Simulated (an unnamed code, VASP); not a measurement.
I in VASP and in the unnamed code

```
I
1.0
     2.50098   -3.55610   -0.01901
     2.50098    3.55610   -0.01901
    -1.61485    0.00000    2.37778
I
1
Direct
  0.50000 0.50000 0.50000
```

Alike in both runs: task single point; functional PBEsol; k mesh 12 × 12 × 18; occupations gaussian, width 0.1 eV; no spin polarisation.

|  | VASP | unnamed code |
| --- | --- | --- |
| version | VASP 6.6.1 | unnamed code |
| potentials or method | VASP PAW PBE potentials, release 64 (I) | scalar-relativistic, plane waves, PAW |
| plane-wave cutoff (eV) | 520 | 420 |
| valence electrons in the cell | 7 | 17 |

The unnamed code gave:

- gap on the k mesh at the Fermi level (eV): none
- pressure (GPa): 0.4
- traceless stress, the component that is largest in VASP (GPa): -1.86

Question: What did VASP give for the same quantities?

Answer: gap on the k mesh at the Fermi level (eV): none; pressure (GPa): 0.4; traceless stress, the component that is largest in VASP (GPa): -1.85.

VASP's potentials were made for PBE, not for PBEsol. A gap of «none» marks a metal or a gap that the smearing closes. The functional is the same, so the differences come from potentials, cutoffs and numerics. VASP's potentials hold 7 valence electrons a cell and the unnamed code's 17, so a difference there can come from the potentials and not from the codes.

Neither program's run includes spin-orbit coupling.
